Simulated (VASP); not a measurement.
A run of VASP 6.6.1 is set up as follows.

Contents of INCAR:

```
PREC     = Accurate       # precision mode
ENCUT    = 500            # plane-wave cutoff, eV
EDIFF    = 1E-6           # SCF threshold, eV
ISMEAR   = 0              # smearing method
SIGMA    = 0.1            # smearing width, eV
LREAL    = F              # projectors in reciprocal space
LASPH    = T              # aspherical terms in the spheres
NELM     = 120            # most SCF steps
ALGO     = Normal         # electronic algorithm
ISIF     = 2              # what is computed and relaxed
LWAVE    = F              # write WAVECAR
LCHARG   = T              # write CHGCAR
GGA      = PS             # functional
IVDW     = 13             # dispersion correction
LELF     = T              # ELF
LVHAR    = T            
NBANDS   = 12             # bands
GGA_COMPAT= F
```

The input KPOINTS:

```
Automatic mesh
0
Gamma
  18 18 18
```

POSCAR

```
Ta
1.0
   -1.6358967572      1.6358967572      1.6358967572
    1.6358967572     -1.6358967572      1.6358967572
    1.6358967572      1.6358967572     -1.6358967572
Ta
1
Direct
    0.0000000000      0.0000000000      0.0000000000
```

Potentials or basis: VASP PAW PBE potentials, release 64 (Ta_pv).

The run is started by

```bash
$ cat potpaw_PBE.64/Ta_pv/POTCAR > POTCAR
$ mpirun -np 1 vasp_std > vasp.out
```

Predict the band gap on the k mesh.

zero (an odd number of electrons rules out a gap without spin polarisation).

Estimate the dispersion energy per atom.

-0.191 eV.

Predict the pressure.

0.2 GPa.

Caveat: the PAW data sets were made with another functional, which shifts forces and pressure a little; spin-orbit coupling is left out, which moves the levels of the heavy elements.

Cost: the PBEsol+D4 single point behind this needed 40 s of wall time on one MPI rank of Intel Xeon (Emerald Rapids). The host was shared with other jobs.
